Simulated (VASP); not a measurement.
Wanted: the native input for a VASP 6.6.1 run.

* Task: single point
* Functional: PBE
* Potentials or basis: VASP PAW PBE potentials, release 64 (Cu, N)
* Cutoff: 600 eV
* k mesh: 5 × 5 × 5
* Occupations: fermi-dirac, width 0.05 eV
* Spin: no spin polarisation
* Dipole correction: no
* Further INCAR settings: ALGO = Normal; EDIFF = 1e-06; NBANDS = 27

The structure of Cu3N lies in POSCAR:

```
Cu3N
1.0
    3.6663913507      0.0000000000      0.0000000000
    0.0000000000      3.6663913507      0.0000000000
    0.0000000000      0.0000000000      3.6663913507
Cu N
3 1
Direct
    0.0000000000      0.0000000000      0.5000000000
    0.0000000000      0.5000000000      0.0000000000
    0.5000000000      0.0000000000      0.0000000000
    0.0000000000      0.0000000000      0.0000000000
```

These files were run (other wordings do the same):

INCAR

```
SYSTEM = Cu3N
  PREC = Accurate
  ENCUT = 600
  EDIFF = 1E-6
  ISMEAR = -1
  SIGMA = 0.05
  LREAL = .False.
  LASPH = .True.
  NELM = 120
  ALGO = Normal
  ISIF = 2
  LWAVE = .False.
  LCHARG = .False.
  GGA = PE
  NBANDS = 27
  GGA_COMPAT = .False.
```

KPOINTS

```
regular mesh
0
Gamma
  5 5 5
  0 0 0
```

Potentials or basis: VASP PAW PBE potentials, release 64 (Cu, N).

Run with:

```bash
$ cat potpaw_PBE.64/Cu/POTCAR potpaw_PBE.64/N/POTCAR > POTCAR
$ mpirun -np 1 vasp_std > vasp.out
```

It gave:

* Pressure: 20.8 GPa
* Band gap on the k mesh: 1.37 eV (least direct gap 1.70 eV)

Caveat: the cell stands under pressure; an odd mesh through Γ misses points on the zone boundary, where band edges can lie.

It took 39 s on 1 thread of Intel Xeon 8259CL, on a shared host, peak memory 0.16 GiB.
